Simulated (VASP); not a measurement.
Input of a VASP 6.6.1 run:

The input INCAR:

```
SYSTEM = BP
PREC = Accurate
ENCUT = 420
EDIFF = 1E-6
ISMEAR = 0
SIGMA = 0.02
LREAL = .FALSE.
LASPH = .TRUE.
NELM = 120
ALGO = Normal
ISIF = 2
LWAVE = .FALSE.
LCHARG = .FALSE.
LDIPOL = .TRUE.
IDIPOL = 3
DIPOL = 0.5 0.5 0.500
NBANDS = 11
GGA_COMPAT = .FALSE.
NELMDL = -8
```

File KPOINTS:

```
regular mesh
0
G
  12 12 1
  0 0 0
```

File POSCAR:

```
BP
1.0
    3.1250000000      0.0000000000      0.0000000000
   -1.5625000000      2.7063293868      0.0000000000
    0.0000000000      0.0000000000     28.0000000000
B P
1 1
Direct
    0.3333333333      0.6666666667      0.5051071429
    0.6666666667      0.3333333333      0.4948928571
```

Potentials or basis: VASP PAW LDA potentials, release 64 (B, P).

Command:

```sh
$ cat potpaw_LDA.64/B/POTCAR potpaw_LDA.64/P/POTCAR > POTCAR
$ mpirun -np 1 vasp_std > vasp.out
```

Task: Predict the largest force.

Result: 0.854 eV/Å.

Task: What does it give for the band gap on the k mesh?

Result: 0.95 eV.

Forces in eV/Å, atoms in the order of the input:
```
B    0.000  0.000 -0.854
P    0.000  0.000  0.854
```

Cost: the LDA single point behind this (2 atoms in its input) took 68 s of wall time on one MPI rank of Intel Xeon (Emerald Rapids). The host was shared with other jobs.
